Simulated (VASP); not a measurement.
Mn, 2 atoms in the cell. It takes space group P6_3/mmc (No. 194, hexagonal). The conventional cell has a = 2.413 Å, b = 2.413 Å, c = 3.895 Å, α = 90.00°, β = 90.00°, γ = 120.00°. Within 3.2 Å of Mn (site symmetry -6m2) lie 12 Mn at 2.39 to 2.41 Å. This isn't the form of Mn at room conditions, which is a 58-atom cubic cell.

```yaml
Program: VASP 6.6.1
Task: single point
Functional: LDA
Potentials_or_basis: VASP PAW LDA potentials, release 64 (Mn_pv)
Cutoff: 520 eV
k_mesh: 18 × 18 × 10
Occupations: fermi-dirac, width 0.05 eV
Spin: collinear spin, ferromagnetic start
Starting_moments: "[3.0, 3.0] μB"
Dipole_correction: no
Further_INCAR_settings: ALGO = Normal; EDIFF = 1e-06; NBANDS = 24
```

Potentials or basis: VASP PAW LDA potentials, release 64 (Mn_pv).

Launch:

```sh
$ cat potpaw_LDA.64/Mn_pv/POTCAR > POTCAR
$ mpirun -np 1 vasp_std > vasp.out
```

Hardware: 1 thread of Oxide Virtual Turin-like Processor, with other jobs on the host.

Question: How long does it take, and how much memory?

Answer: Wall time 2.3 min on 1 thread of Oxide Virtual Turin-like Processor, on a shared host, peak memory 0.2 GiB. Counts: scf iterations 13, k points 222.
